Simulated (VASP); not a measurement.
# Ga3SbSe4 (P-6m2) in VASP: single point with PBE

Aim: the single point of Ga3SbSe4 with PBE.

Everything below comes from runs of VASP 6.6.1. Logs are shortened: lines on timing, memory, paths and dates and some standing lists are left out, and cuts for length are marked.

## 1. The cell of the first run

Symmetry: P-6m2, No. 187, hexagonal system. Conventional cell: a = 8.310 Å, b = 8.310 Å, c = 5.431 Å, α = 90.00°, β = 90.00°, γ = 120.00°. Ga (site symmetry mm2) has 2 Se at 2.54 Å and 2 Ga at 3.38 Å within 3.4 Å. Within 3.6 Å of Sb (site symmetry -6m2) lie 5 Se at 2.72 to 2.74 Å. Se (site symmetry mm2) has 2 Ga at 2.54 Å and 1 Sb at 2.74 Å within 3.4 Å. Se (site symmetry -6m2) has 2 Sb at 2.72 Å within 3.6 Å.

The cell was generated, and may not be a known phase.

## 2. Single point, PBE

The input, INCAR:

```
SYSTEM = Ga3SbSe4
PREC     = Accurate       ! precision mode
ENCUT    = 500            ! plane-wave cutoff, eV
EDIFF    = 1E-6           ! SCF threshold, eV
ISMEAR   = 0              ! smearing method
SIGMA    = 0.15           ! smearing width, eV
LREAL    = .False.        ! projectors in reciprocal space
LASPH    = .True.         ! aspherical terms in the spheres
NELM     = 120            ! most SCF steps
ALGO     = Normal         ! electronic algorithm
ISIF     = 2              ! what is computed and relaxed
LWAVE    = .False.        ! write WAVECAR
LCHARG   = .True.         ! write CHGCAR
GGA      = PE             ! functional
LELF     = .True.         ! ELF
LVHAR    = .True.       
NBANDS   = 44             ! bands
GGA_COMPAT= .False.
```

The input, KPOINTS:

```
Automatic mesh
0
Gamma
  2 2 3
  0 0 0
```

The input, POSCAR:

```
Ga3SbSe4
1.0
    8.3104137314      0.0000000000      0.0000000000
   -4.1552068657      7.1970294073      0.0000000000
    0.0000000000      0.0000000000      5.4309781913
Ga Sb Se
3 1 4
Direct
    0.8023712198      0.1976287802      0.0000000000
    0.8023712198      0.6047424395      0.0000000000
    0.3952575605      0.1976287802      0.0000000000
    0.3333333333      0.6666666667      0.0000000000
    0.1427887836      0.8572112164      0.0000000000
    0.1427887836      0.2855775672      0.0000000000
    0.7144224328      0.8572112164      0.0000000000
    0.3333333333      0.6666666667      0.5000000000
```

Potentials or basis: VASP PAW PBE potentials, release 64 (Ga_d, Sb, Se).

Launch:

```sh
cat potpaw_PBE.64/Ga_d/POTCAR potpaw_PBE.64/Sb/POTCAR potpaw_PBE.64/Se/POTCAR > POTCAR
mpirun -np 1 vasp_std > vasp.out
```

OUTCAR:

```text
SYSTEM = Ga3SbSe4
   PREC = Accurate
   ENCUT = 500
   EDIFF = 1E-6
   ISMEAR = 0
   LREAL = .False.
   LASPH = .True.
   NELM = 120
   ISIF = 2
   GGA = PE

 ion  position               nearest neighbor table
   1  0.802  0.198  0.000-   7 2.54   6 2.54
   2  0.802  0.605  0.000-   5 2.54   7 2.54
   3  0.395  0.198  0.000-   5 2.54   6 2.54
   4  0.333  0.667  0.000-   8 2.72   8 2.72   5 2.74   6 2.74   7 2.74
   5  0.143  0.857  0.000-   3 2.54   2 2.54   4 2.74
   6  0.143  0.286  0.000-   1 2.54   3 2.54   4 2.74
   7  0.714  0.857  0.000-   1 2.54   2 2.54   4 2.74
   8  0.333  0.667  0.500-   4 2.72   4 2.72

  LATTYP: Found a hexagonal cell.
 ALAT       =     8.3104137314
 C/A-ratio  =     0.6535147788

  Lattice vectors:

 A1 = (   8.3104137314,   0.0000000000,   0.0000000000)
 A2 = (  -4.1552068657,   7.1970294073,   0.0000000000)
 A3 = (   0.0000000000,   0.0000000000,   5.4309781913)

Analysis of symmetry for initial positions (statically):
=====================================================================
 Subroutine PRICEL returns:
 Original cell was already a primitive cell.

 Routine SETGRP: Setting up the symmetry group for a
 hexagonal supercell.

 Subroutine GETGRP returns: Found 12 space group operations
 (whereof 12 operations were pure point group operations)
 out of a pool of 24 trial point group operations.

The static configuration has the point symmetry D_3h.

Analysis of symmetry for dynamics (positions and initial velocities):
=====================================================================
 Subroutine PRICEL returns:
 Original cell was already a primitive cell.

 Routine SETGRP: Setting up the symmetry group for a
 hexagonal supercell.

 Subroutine GETGRP returns: Found 12 space group operations
 (whereof 12 operations were pure point group operations)
 out of a pool of 24 trial point group operations.

The dynamic configuration has the point symmetry D_3h.

 Subroutine INISYM returns: Found 12 space group operations
 (whereof 12 operations are pure point group operations),
 and found     1 'primitive' translations

----------------------------------------------------------------------------------------

                                     Primitive cell
[... 83 lines left out ...]
   LREAL  =      F    real-space projection
   EDIFFG = 0.1E-04   stopping-criterion for IOM
   NSW    =      0    number of steps for IOM
   IBRION =     -1    ionic relax: 0-MD 1-quasi-New 2-CG
   NFREE  =      0    steps in history (QN), initial steepest desc. (CG)
   ISIF   =      2    stress and relaxation
   ISYM   =      2    0-nonsym 1-usesym 2-fastsym
   POTIM  = 0.5000    time-step for ionic-motion
   TEBEG  =    0.0;   TEEND  =   0.0 temperature during run
   PSTRESS=    0.0 pullay stress
   NELECT =      68.0000    total number of electrons
   NUPDOWN=      -1.0000    fix difference up-down
   EMIN   =  10.00;   EMAX   =-10.00  energy-range for DOS
   EFERMI =   0.00;   METHOD = LEGACY
   ISMEAR =     0;   SIGMA  =   0.15  broadening in eV -4-tet -1-fermi 0-gaus
   EFERMI_NEDOS =   21; number of points for ismear=-14 and -15
   IALGO  =     38    algorithm
   IMIX   =      4    mixing-type and parameters
     AMIX     =   0.40;   BMIX     =  1.00
     AMIX_MAG =   1.60;   BMIX_MAG =  1.00
  volume/ion in A,a.u.               =      40.60       274.01
  Fermi-wavevector in a.u.,A,eV,Ry     =   0.972060  1.836927 12.856158  0.944901
  Thomas-Fermi vector in A             =   2.102328
   LORBIT       =      0    0 simple, 1 ext, 2 COOP (PROOUT), +10 PAW based schemes
   GGA     = PE    functional components
   LHFCALC =     F    Hartree Fock is set to
   AEXX    =    0.0000 exact exchange contribution
   IVDW    =     0    specifies the selected vdW correction
   LEPSILON=     F    determine dielectric tensor
   LRPA    =     F    only Hartree local field effects (RPA)
 non-spin polarized calculation
 Gauss-broadening in eV      SIGMA  =   0.15
  energy-cutoff  :      500.00
  volume of cell :      324.83
 maximum number of plane-waves:      8294
 NGX is ok and might be reduce to    64

 number of electron      68.0000024 magnetization

 Free energy of the ion-electron system (eV)
  ---------------------------------------------------
  ext. energy  EPLUGINS =         0.00000000
  ---------------------------------------------------
  free energy    TOTEN  =       -25.73385624 eV

  energy without entropy =      -25.63931476  energy(sigma->0) =      -25.68658550

 E-fermi :   0.5363     XC(G=0):  -6.9919

 val. band max:        0.5298335981   @ k =   0.5000   0.0000   0.0000
 cond. band min:       0.6219694420   @ k =   0.0000   0.0000   0.0000
 fundamental gap:      0.0921358440
 Fermi energy:         0.5362515327

 k-point     1 :       0.0000    0.0000    0.0000
  band No.  band energies     occupation
      1     -14.3910      2.00000
      2     -14.3846      2.00000
      3     -14.3846      2.00000
      4     -14.3116      2.00000
      5     -14.3116      2.00000
      6     -14.2979      2.00000
[... 177 lines left out ...]
     43       5.1462      0.00000
     44       5.4523      0.00000

------------------------ aborting loop because EDIFF is reached ----------------------------------------

  FORCE on cell =-STRESS in cart. coord.  units (eV):
  Direction    XX          YY          ZZ          XY          YZ          ZX
  --------------------------------------------------------------------------------------
  -------------------------------------------------------------------------------------
  Total        0.6007229      0.6007229      0.0109947      0.0000000     -0.0000000      0.0000000
  in kB        2.9629943      2.9629943      0.0542299      0.0000000     -0.0000000      0.0000000
  external PRESSURE =       1.9934062 kB  Pullay stress =       0.0000000 kB

 VOLUME and BASIS-vectors are now :
 -----------------------------------------------------------------------------
  energy-cutoff  :      500.00
  volume of cell :      324.83
      direct lattice vectors                 reciprocal lattice vectors
     8.310413731  0.000000000  0.000000000     0.120330953  0.069473108  0.000000000
    -4.155206866  7.197029407  0.000000000     0.000000000  0.138946216  0.000000000
     0.000000000  0.000000000  5.430978191     0.000000000  0.000000000  0.184128893

 POSITION                                       TOTAL-FORCE (eV/Angst)
 -----------------------------------------------------------------------------------
      5.84685      1.42234      0.00000        -0.021078      0.012169      0.000000
      4.15521      4.35235      0.00000         0.000000     -0.024339     -0.000000
      2.46357      1.42234      0.00000         0.021078      0.012169      0.000000
     -0.00000      4.79802      0.00000        -0.000000      0.000000     -0.000000
     -2.37526      6.16937      0.00000         0.021962     -0.012680     -0.000000
     -0.00000      2.05531      0.00000        -0.000000      0.025359     -0.000000
      2.37526      6.16937      0.00000        -0.021962     -0.012680     -0.000000
     -0.00000      4.79802      2.71549        -0.000000      0.000000     -0.000000
 -----------------------------------------------------------------------------------
    total drift:                                0.000001     -0.000001      0.000000

  FREE ENERGIE OF THE ION-ELECTRON SYSTEM (eV)
  ---------------------------------------------------
  free  energy   TOTEN  =       -25.7338562408 eV

  energy  without entropy=      -25.6393147553  energy(sigma->0) =      -25.68658550
```

OSZICAR:

```text
N       E                     dE             d eps       ncg     rms          rms(c)
DAV:   1     0.544672381954E+03    0.54467E+03   -0.28457E+04   352   0.160E+03
DAV:   2     0.614003252730E+02   -0.48327E+03   -0.46618E+03   416   0.399E+02
DAV:   3    -0.212040936197E+02   -0.82604E+02   -0.80491E+02   428   0.144E+02
DAV:   4    -0.271033099224E+02   -0.58992E+01   -0.57308E+01   412   0.383E+01
DAV:   5    -0.273652084303E+02   -0.26190E+00   -0.25836E+00   412   0.726E+00    0.717E+00
DAV:   6    -0.257680012614E+02    0.15972E+01   -0.41087E+00   464   0.159E+01    0.421E+00
DAV:   7    -0.257393295096E+02    0.28672E-01   -0.84459E-01   384   0.364E+00    0.215E+00
DAV:   8    -0.257302809466E+02    0.90486E-02   -0.70528E-02   464   0.131E+00    0.741E-01
DAV:   9    -0.257324732548E+02   -0.21923E-02   -0.21659E-02   400   0.657E-01    0.388E-01
DAV:  10    -0.257307753730E+02    0.16979E-02   -0.65981E-03   376   0.346E-01    0.164E-01
DAV:  11    -0.257327614415E+02   -0.19861E-02   -0.22630E-03   368   0.193E-01    0.874E-02
DAV:  12    -0.257337594049E+02   -0.99796E-03   -0.93588E-04   372   0.162E-01    0.336E-02
DAV:  13    -0.257338237612E+02   -0.64356E-04   -0.12163E-04   404   0.726E-02    0.177E-02
DAV:  14    -0.257338538553E+02   -0.30094E-04   -0.44849E-05   368   0.338E-02    0.722E-03
DAV:  15    -0.257338552425E+02   -0.13872E-05   -0.52945E-06   388   0.113E-02    0.268E-03
DAV:  16    -0.257338562408E+02   -0.99836E-06   -0.13237E-06   284   0.641E-03
   1 F= -.25733856E+02 E0= -.25686585E+02  d E =-.945415E-01
```

Run time: 1.7 min. Hardware: 1 thread of Intel Xeon 8481C, shared host; peak memory 0.43 GiB.

What came out:

```
Free energy            : -25.7339 eV
Pressure               : 0.2 GPa
Largest force          : 0.025 eV/Å
Band gap on the k mesh : zero (bands 34 and 35 overlap by 0.12 eV)
```

Forces in eV/Å, atoms in the order of the input:
```
Ga  -0.021  0.012  0.000
Ga   0.000 -0.024  0.000
Ga   0.021  0.012  0.000
Sb   0.000  0.000  0.000
Se   0.022 -0.013  0.000
Se   0.000  0.025  0.000
Se  -0.022 -0.013  0.000
Se   0.000  0.000  0.000
```

Caveat: the k points lie up to 0.44 Å⁻¹ apart; spin-orbit coupling is left out, which moves the levels of the heavy elements.

The gap in the log of VASP goes by the Fermi energy; the results here count the filled bands.